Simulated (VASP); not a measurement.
Au, 1 atom in the cell. Symmetry: Pm-3m, No. 221, cubic system. The conventional cell has a = 2.692 Å, b = 2.692 Å, c = 2.692 Å, α = 90.00°, β = 90.00°, γ = 90.00°. Within 3.5 Å of Au (site symmetry m-3m) lie 6 Au at 2.69 Å.  This cell differs from its parent crystal: volume scaled by 0.9405.

| Item | Value |
| --- | --- |
| Program | VASP 6.6.1 |
| Task | electric field gradients |
| Functional | PBE |
| Potentials or basis | VASP PAW PBE potentials, release 64 (Au) |
| Cutoff | 520 eV |
| k mesh | 12 × 12 × 12 |
| Occupations | fermi-dirac, width 0.08 eV |
| Spin | no spin polarisation |
| Dipole correction | no |
| Further INCAR settings | ALGO = Normal; EDIFF = 1e-08; NBANDS = 12 |

Potentials or basis: VASP PAW PBE potentials, release 64 (Au).

The run is started by

```bash
$ cat potpaw_PBE.64/Au/POTCAR > POTCAR
$ mpirun -np 1 vasp_std > vasp.out
```

Hardware: 1 thread of Intel Xeon 8259CL, with other jobs on the host.

Problem. Estimate the wall time of this run.

Solution. Wall time 22 s on 1 thread of Intel Xeon 8259CL, on a shared host, peak memory 0.13 GiB. Counts: scf iterations 14, k points 84.
